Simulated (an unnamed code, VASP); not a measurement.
**One calculation of ScBe, two programs**

```xyz
4
Lattice="1.6610 -5.1340 0.0000 1.6610 5.1340 0.0000 0.0000 0.0000 3.8965" Properties=species:S:1:pos:R:3 pbc="T T T"
Sc    1.6610   -3.6079    2.9224
Sc    1.6610    3.6079    0.9741
Be    1.6610   -0.5964    2.9224
Be    1.6610    0.5964    0.9741
```

Alike in both runs: functional PBE; k mesh 14 × 14 × 12; occupations gaussian, width 0.1 eV; no spin polarisation.

The unnamed code relaxed the structure, and its values are those at the end. VASP's run is a single point on that final structure, the one shown.

|  | VASP | unnamed code |
| --- | --- | --- |
| version | VASP 6.6.1 | unnamed code |
| potentials or method | VASP PAW PBE potentials, release 64 (Sc_sv, Be) | scalar-relativistic, plane waves, PAW |
| plane-wave cutoff (eV) | 520 | 420 |
| valence electrons in the cell | 26 | 26 |

```csv
,VASP,unnamed code,unnamed code less VASP
gap on the k mesh at the Fermi level (eV),none,none,-
pressure (GPa),0.1,0.0,-0.10
```

A gap of «none» marks a metal or a gap that the smearing closes.

Time and hardware:

- unnamed code: 267 s of wall time on 1 thread of an AMD EPYC 7R43 (Zen 3), started by `dft run input.yaml --threads 1 --pin off --max-ram 2560MiB --backend cpu --events-out ev --progress --plain --runs-dir out`.

Each run was timed once on a host shared with other jobs, which can slow it. The unnamed code's time covers its whole relaxation, of 7 steps. The unnamed code was a development build.
